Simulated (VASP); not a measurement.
K, 1 atom in the cell. Symmetry: Im-3m, No. 229, cubic system. Conventional cell: a = 5.281 Å, b = 5.281 Å, c = 5.281 Å, α = 90.00°, β = 90.00°, γ = 90.00°. 

```yaml
Program: VASP 6.6.1
Task: single point
Functional: PBE
Potentials_or_basis: VASP PAW PBE potentials, release 64 (K_sv)
Cutoff: 500 eV
k_mesh: 12 × 12 × 12
Occupations: gaussian, width 0.05 eV
Spin: no spin polarisation
Dipole_correction: no
Further_INCAR_settings: ALGO = Normal; EDIFF = 1e-06; NBANDS = 10
```

Potentials or basis: VASP PAW PBE potentials, release 64 (K_sv).

Command:

```sh
$ cat potpaw_PBE.64/K_sv/POTCAR > POTCAR
$ mpirun -np 1 vasp_std > vasp.out
```

Hardware: 1 thread of Intel Xeon 8481C, on a shared host.

Problem. Estimate the wall time of this run.

Solution. Run time: 53 s on 1 thread of Intel Xeon 8481C, with other jobs on the host, peak memory 0.21 GiB. Counts: scf iterations 10, k points 72.
